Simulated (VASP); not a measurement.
# HgH3Pb (P4/mmm) in VASP: further runs

The runs below take HgH3Pb through single point, relaxation of cell and atoms, with PBE.

Program: VASP 6.6.1. These are calculated values, not measurements. Logs are shortened: lines on timing, memory, paths and dates and some standing lists are left out, and cuts for length are marked.

**1. The cell of the first run**

It takes space group P4/mmm (No. 123, tetragonal). Conventional cell: a = 3.990 Å, b = 3.990 Å, c = 4.008 Å, α = 90.00°, β = 90.00°, γ = 90.00°. Hg (site symmetry 4/mmm) has 12 H at 2.82 to 2.83 Å and 8 Pb at 3.46 Å within 3.7 Å. Within 2.7 Å of H (site symmetry 4/mmm) lie 2 Pb at 2.00 Å. H (site symmetry mmm) has 2 Pb at 2.00 Å within 2.6 Å. Within 2.6 Å of Pb (site symmetry 4/mmm) lie 6 H at 2.00 Å.

**2. Single point, PBE**

The input, INCAR:

```
SYSTEM = HgH3Pb
  PREC = Accurate
  ENCUT = 500
  EDIFF = 1E-6
  ISMEAR = 0
  SIGMA = 0.1
  LREAL = .FALSE.
  LASPH = .TRUE.
  NELM = 120
  ALGO = Normal
  ISIF = 2
  LWAVE = .FALSE.
  LCHARG = .TRUE.
  GGA = PE
  LELF = .TRUE.
  LVHAR = .TRUE.
  NBANDS = 22
  GGA_COMPAT = .FALSE.
```

The input, KPOINTS:

```
Automatic mesh
0
G
  4 4 4
  0 0 0
```

The input, POSCAR:

```
HgH3Pb
1.0
    3.9901251425      0.0000000000      0.0000000000
    0.0000000000      3.9901251425      0.0000000000
    0.0000000000      0.0000000000      4.0082811197
Hg H Pb
1 3 1
Direct
    0.0000000000      0.0000000000      0.0000000000
    0.5000000000      0.5000000000      0.0000000000
    0.5000000000      0.0000000000      0.5000000000
    0.0000000000      0.5000000000      0.5000000000
    0.5000000000      0.5000000000      0.5000000000
```

Potentials or basis: VASP PAW PBE potentials, release 64 (Hg, H, Pb_d).

The run is started by

```bash
> cat potpaw_PBE.64/Hg/POTCAR potpaw_PBE.64/H/POTCAR potpaw_PBE.64/Pb_d/POTCAR > POTCAR
> mpirun -np 1 vasp_std > vasp.out
```

OUTCAR:

```text
SYSTEM = HgH3Pb
   PREC = Accurate
   ENCUT = 500
   EDIFF = 1E-6
   ISMEAR = 0
   LREAL = .FALSE.
   LASPH = .TRUE.
   NELM = 120
   ISIF = 2
   GGA = PE

 ion  position               nearest neighbor table
   1  0.000  0.000  0.000-   5 3.46   5 3.46   5 3.46   5 3.46   5 3.46   5 3.46   5 3.46   5 3.46

   2  0.500  0.500  0.000-   5 2.00   5 2.00
   3  0.500  0.000  0.500-   5 2.00   5 2.00
   4  0.000  0.500  0.500-   5 2.00   5 2.00
   5  0.500  0.500  0.500-   3 2.00   4 2.00   3 2.00   4 2.00   2 2.00   2 2.00   1 3.46   1 3.46
                             1 3.46   1 3.46   1 3.46   1 3.46   1 3.46   1 3.46

  LATTYP: Found a simple tetragonal cell.
 ALAT       =     3.9901251425
 C/A-ratio  =     1.0045502275

  Lattice vectors:

 A1 = (   3.9901251425,   0.0000000000,   0.0000000000)
 A2 = (   0.0000000000,   3.9901251425,   0.0000000000)
 A3 = (   0.0000000000,   0.0000000000,   4.0082811197)

Analysis of symmetry for initial positions (statically):
=====================================================================
 Subroutine PRICEL returns:
 Original cell was already a primitive cell.

 Routine SETGRP: Setting up the symmetry group for a
 simple tetragonal supercell.

 Subroutine GETGRP returns: Found 16 space group operations
 (whereof 16 operations were pure point group operations)
 out of a pool of 16 trial point group operations.

The static configuration has the point symmetry D_4h.

Analysis of symmetry for dynamics (positions and initial velocities):
=====================================================================
 Subroutine PRICEL returns:
 Original cell was already a primitive cell.

 Routine SETGRP: Setting up the symmetry group for a
 simple tetragonal supercell.

 Subroutine GETGRP returns: Found 16 space group operations
 (whereof 16 operations were pure point group operations)
 out of a pool of 16 trial point group operations.

The dynamic configuration has the point symmetry D_4h.

 Subroutine INISYM returns: Found 16 space group operations
 (whereof 16 operations are pure point group operations),
 and found     1 'primitive' translations

----------------------------------------------------------------------------------------

                                     Primitive cell

  volume of cell :      63.8162

  direct lattice vectors                    reciprocal lattice vectors
     3.990125143  0.000000000  0.000000000     0.250618706  0.000000000  0.000000000
     0.000000000  3.990125143  0.000000000     0.000000000  0.250618706  0.000000000
     0.000000000  0.000000000  4.008281120     0.000000000  0.000000000  0.249483499

  length of vectors
     3.990125143  3.990125143  4.008281120     0.250618706  0.250618706  0.249483499

  position of ions in fractional coordinates (direct lattice)
     0.000000000  0.000000000  0.000000000
     0.500000000  0.500000000  0.000000000
     0.500000000  0.000000000  0.500000000
     0.000000000  0.500000000  0.500000000
     0.500000000  0.500000000  0.500000000

  ion indices of the primitive-cell ions
   primitive index   ion index
                 1           1
                 2           2
                 3           3
                 4           4
                 5           5

----------------------------------------------------------------------------------------

 KPOINTS: Automatic mesh

Automatic generation of k-mesh.
 Grid dimensions read from file:
 generate k-points for:    4    4    4

 Generating k-lattice:

  Cartesian coordinates                     Fractional coordinates (reciprocal lattice)
     0.062654677  0.000000000  0.000000000     0.250000000  0.000000000  0.000000000
     0.000000000  0.062654677  0.000000000     0.000000000  0.250000000  0.000000000
     0.000000000  0.000000000  0.062370875     0.000000000  0.000000000  0.250000000

  Length of vectors
     0.062654677  0.062654677  0.062370875

  Shift w.r.t. Gamma in fractional coordinates (k-lattice)
     0.000000000  0.000000000  0.000000000

 Subroutine IBZKPT returns following result:
 ===========================================

 Found     18 irreducible k-points:

 Following reciprocal coordinates:
            Coordinates               Weight
  0.000000  0.000000  0.000000      1.000000
  0.250000  0.000000  0.000000      4.000000
  0.500000  0.000000  0.000000      2.000000
  0.250000  0.250000  0.000000      4.000000
  0.500000  0.250000  0.000000      4.000000
  0.500000  0.500000  0.000000      1.000000
[... 10 lines left out ...]
  0.500000  0.250000  0.500000      4.000000
  0.500000  0.500000  0.500000      1.000000
   k-points           NKPTS =     18   k-points in BZ     NKDIM =     18   number of bands    NBANDS=     22
   number of dos      NEDOS =    301   number of ions     NIONS =      5
   total plane-waves  NPLWV =  27000
   dimension x,y,z NGX =    30 NGY =   30 NGZ =   30
   dimension x,y,z NGXF=    60 NGYF=   60 NGZF=   60
   ions per type =               1   3   1
   NGX,Y,Z   is equivalent  to a cutoff of  12.50, 12.50, 12.44 a.u.
   NGXF,Y,Z  is equivalent  to a cutoff of  25.00, 25.00, 24.89 a.u.
 SYSTEM =  HgH3Pb
   PREC   = accura    normal or accurate (medium, high low for compatibility)
   ISTART =      0    job   : 0-new  1-cont  2-samecut
   ICHARG =      2    charge: 1-file 2-atom 10-const
   ISPIN  =      1    spin polarized calculation?
   LNONCOLLINEAR =      F non collinear calculations
   LSORBIT =      F    spin-orbit coupling
   LASPH  =      T    aspherical Exc in radial PAW
   ENCUT  =  500.0 eV  36.75 Ry    6.06 a.u.   7.27  7.27  7.31*2*pi/ulx,y,z
   NELM   =    120;   NELMIN=  2; NELMDL= -5     # of ELM steps
   EDIFF  = 0.1E-05   stopping-criterion for ELM
   LREAL  =      F    real-space projection
   EDIFFG = 0.1E-04   stopping-criterion for IOM
   NSW    =      0    number of steps for IOM
   IBRION =     -1    ionic relax: 0-MD 1-quasi-New 2-CG
   NFREE  =      0    steps in history (QN), initial steepest desc. (CG)
   ISIF   =      2    stress and relaxation
   ISYM   =      2    0-nonsym 1-usesym 2-fastsym
   POTIM  = 0.5000    time-step for ionic-motion
   TEBEG  =    0.0;   TEEND  =   0.0 temperature during run
   PSTRESS=    0.0 pullay stress
   NELECT =      29.0000    total number of electrons
   NUPDOWN=      -1.0000    fix difference up-down
   EMIN   =  10.00;   EMAX   =-10.00  energy-range for DOS
   EFERMI =   0.00;   METHOD = LEGACY
   ISMEAR =     0;   SIGMA  =   0.10  broadening in eV -4-tet -1-fermi 0-gaus
   EFERMI_NEDOS =   21; number of points for ismear=-14 and -15
   IALGO  =     38    algorithm
   IMIX   =      4    mixing-type and parameters
     AMIX     =   0.40;   BMIX     =  1.00
     AMIX_MAG =   1.60;   BMIX_MAG =  1.00
  volume/ion in A,a.u.               =      12.76        86.13
  Fermi-wavevector in a.u.,A,eV,Ry     =   1.258627  2.378460 21.553564  1.584142
  Thomas-Fermi vector in A             =   2.392227
   LORBIT       =      0    0 simple, 1 ext, 2 COOP (PROOUT), +10 PAW based schemes
   GGA     = PE    functional components
   LHFCALC =     F    Hartree Fock is set to
   AEXX    =    0.0000 exact exchange contribution
   IVDW    =     0    specifies the selected vdW correction
   LEPSILON=     F    determine dielectric tensor
   LRPA    =     F    only Hartree local field effects (RPA)
 non-spin polarized calculation
 Gauss-broadening in eV      SIGMA  =   0.10
  energy-cutoff  :      500.00
  volume of cell :       63.82
 maximum number of plane-waves:      1640
 NGX is ok and might be reduce to    30

 number of electron      29.0000006 magnetization

 Free energy of the ion-electron system (eV)
  ---------------------------------------------------
  ext. energy  EPLUGINS =         0.00000000
  ---------------------------------------------------
  free energy    TOTEN  =       -10.93927242 eV

  energy without entropy =      -10.93276385  energy(sigma->0) =      -10.93601814

 E-fermi :   5.0671     XC(G=0): -10.3306

 val. band max:        4.9071479367   @ k =   0.0000   0.0000   0.0000
 cond. band min:       5.1085236315   @ k =   0.5000   0.2500   0.0000
 fundamental gap:      0.2013756948
 Fermi energy:         5.0671040983

 k-point     1 :       0.0000    0.0000    0.0000
  band No.  band energies     occupation
      1     -12.8670      2.00000
      2     -12.8509      2.00000
      3     -12.5085      2.00000
      4     -12.5058      2.00000
      5     -12.5058      2.00000
      6      -7.5641      2.00000
[... 14 lines left out ...]
     21      13.6701      0.00000
     22      15.3438      0.00000

 k-point     2 :       0.2500    0.0000    0.0000
  band No.  band energies     occupation
      1     -12.8522      2.00000
      2     -12.7661      2.00000
      3     -12.5217      2.00000
      4     -12.5190      2.00000
      5     -12.5038      2.00000
      6      -7.0419      2.00000
[... 14 lines left out ...]
     21      13.3411      0.00000
     22      14.1553      0.00000

 k-point     3 :       0.5000    0.0000    0.0000
  band No.  band energies     occupation
      1     -12.8485      2.00000
      2     -12.6702      2.00000
      3     -12.5349      2.00000
      4     -12.5322      2.00000
      5     -12.5018      2.00000
      6      -6.1446      2.00000
[... 14 lines left out ...]
     21      12.5283      0.00000
     22      14.6988      0.00000
[... 326 lines left out ...]
 k-point    17 :       0.5000    0.2500    0.5000
  band No.  band energies     occupation
      1     -12.6609      2.00000
      2     -12.5668      2.00000
      3     -12.5509      2.00000
      4     -12.5466      2.00000
      5     -12.5459      2.00000
      6      -4.6347      2.00000
[... 14 lines left out ...]
     21      14.7930      0.00000
     22      18.2170      0.00000

 k-point    18 :       0.5000    0.5000    0.5000
  band No.  band energies     occupation
      1     -12.5665      2.00000
      2     -12.5621      2.00000
      3     -12.5621      2.00000
      4     -12.5501      2.00000
      5     -12.5435      2.00000
      6      -3.2027      2.00000
[... 14 lines left out ...]
     21      15.2593      0.00000
     22      22.0279      0.00000

------------------------ aborting loop because EDIFF is reached ----------------------------------------

  FORCE on cell =-STRESS in cart. coord.  units (eV):
  Direction    XX          YY          ZZ          XY          YZ          ZX
  --------------------------------------------------------------------------------------
  -------------------------------------------------------------------------------------
  Total        4.9840904      4.9840904      5.0903428      0.0000000      0.0000000      0.0000000
  in kB      125.1311081    125.1311081    127.7986905      0.0000000      0.0000000      0.0000000
  external PRESSURE =     126.0203022 kB  Pullay stress =       0.0000000 kB

 VOLUME and BASIS-vectors are now :
 -----------------------------------------------------------------------------
  energy-cutoff  :      500.00
  volume of cell :       63.82
      direct lattice vectors                 reciprocal lattice vectors
     3.990125143  0.000000000  0.000000000     0.250618706  0.000000000  0.000000000
     0.000000000  3.990125143  0.000000000     0.000000000  0.250618706  0.000000000
     0.000000000  0.000000000  4.008281120     0.000000000  0.000000000  0.249483499

 POSITION                                       TOTAL-FORCE (eV/Angst)
 -----------------------------------------------------------------------------------
      0.00000      0.00000      0.00000         0.000000      0.000000      0.000000
      1.99506      1.99506      0.00000         0.000000      0.000000      0.000000
      1.99506      0.00000      2.00414         0.000000      0.000000      0.000000
      0.00000      1.99506      2.00414         0.000000      0.000000      0.000000
      1.99506      1.99506      2.00414         0.000000      0.000000      0.000000
 -----------------------------------------------------------------------------------
    total drift:                                0.000000      0.000000      0.000000

  FREE ENERGIE OF THE ION-ELECTRON SYSTEM (eV)
  ---------------------------------------------------
  free  energy   TOTEN  =       -10.9392724236 eV

  energy  without entropy=      -10.9327638522  energy(sigma->0) =      -10.93601814
```

Run time: 43 s. Hardware: 1 thread of Intel Xeon 8481C, shared host; peak memory 0.18 GiB.

What came out:

- Free energy: -10.9393 eV
- Pressure: 12.6 GPa
- Band gap on the k mesh: zero (an odd number of electrons rules out a gap without spin polarisation)

Caveat: the k points lie up to 0.39 Å⁻¹ apart, too coarse for converged energies and pressures of a metal; spin-orbit coupling is left out, which moves the levels of the heavy elements; an odd number of electrons without spin polarisation forces a metal; a magnetic or distorted state may lie lower.

**3. Relaxation of cell and atoms, PBE**

The input, INCAR:

```
SYSTEM = HgH3Pb
PREC = Accurate
ENCUT = 500
EDIFF = 1E-7
ISMEAR = 0
SIGMA = 0.1
LREAL = .FALSE.
LASPH = .TRUE.
NELM = 120
ALGO = Normal
ISIF = 3
LWAVE = .FALSE.
LCHARG = .FALSE.
GGA = PE
IBRION = 2
NSW = 90
EDIFFG = -0.04
GGA_COMPAT = .FALSE.
NELMIN = 4
```

KPOINTS is that of step 2.

POSCAR is that of step 2.

Potentials or basis: VASP PAW PBE potentials, release 64 (Hg, H, Pb_d).

The run is started by

```bash
> cat potpaw_PBE.64/Hg/POTCAR potpaw_PBE.64/H/POTCAR potpaw_PBE.64/Pb_d/POTCAR > POTCAR
> mpirun -np 1 vasp_std > vasp.out
```

Wall time 74 s (1 thread of Intel Xeon 8481C, shared host); peak memory 0.19 GiB.

Results (log left out):

| Quantity | Value |
| --- | --- |
| Free energy | -11.4742 eV |
| Relaxed volume | 16.03 Å³/atom |
| Relaxed cell | a = 4.303 Å, b = 4.303 Å, c = 4.329 Å, α = 90.00°, β = 90.00°, γ = 90.00° |
| Space group after relaxing (to 0.1 Å) | Pm-3m (No. 221) |
| Energy gained by relaxing | 107.0 meV/atom |
| Ionic steps | 4 |
| Pressure after relaxing | -0.1 GPa |
| Band gap on the k mesh | zero (an odd number of electrons rules out a gap without spin polarisation) |

Stress tensor (GPa, compression positive):
```
-0.17  0.00  0.00
 0.00 -0.17  0.00
 0.00  0.00 -0.07
```

The path:
```tsv
step	energy change (eV)	largest force (eV/Å)	pressure (GPa)	volume (Å³)
1	0.0000	0.0000	12.61	63.82
2	-0.4686	0.0000	3.64	73.55
3	-0.5245	0.0000	-1.18	82.63
4	-0.5350	0.0000	-0.14	80.14
```

Final structure:
```
Hg H Pb
1.0
     4.30263    0.00000    0.00000
     0.00000    4.30263    0.00000
     0.00000    0.00000    4.32889
Hg H Pb
1 3 1
Direct
  0.00000 0.00000 0.00000
  0.50000 0.50000 0.00000
  0.50000 0.00000 0.50000
  0.00000 0.50000 0.50000
  0.50000 0.50000 0.50000
```

Levels at points of the mesh, in eV from the Fermi level:
```tsv
k point	band 11	band 12	band 13	band 14	band 15	band 16	band 17	band 18
(0.00, 0.00, 0.00)	-5.73	-2.42	-1.30	-1.28	0.57	0.63	0.63	4.26
(0.50, 0.00, 0.00)	-5.73	-5.31	-1.36	-0.97	0.81	1.92	1.96	4.85
(0.50, 0.50, 0.00)	-5.57	-5.05	-5.05	-2.75	0.33	2.26	3.80	3.80
(0.00, 0.00, 0.50)	-5.73	-5.31	-1.38	-0.90	0.84	1.94	1.94	4.92
(0.50, 0.00, 0.50)	-5.57	-5.06	-4.97	-2.77	0.35	2.29	3.83	3.86
(0.50, 0.50, 0.50)	-5.62	-3.89	-3.89	-3.80	-1.86	1.57	1.57	1.57
```

Caveat: the k points lie up to 0.37 Å⁻¹ apart in the final cell, too coarse for converged energies and pressures of a metal; the volume moved by over 15 % at a fixed basis, so the end points are rough; spin-orbit coupling is left out, which moves the levels of the heavy elements; an odd number of electrons without spin polarisation forces a metal; a magnetic or distorted state may lie lower.

The gap in the log of VASP goes by the Fermi energy; the results here count the filled bands.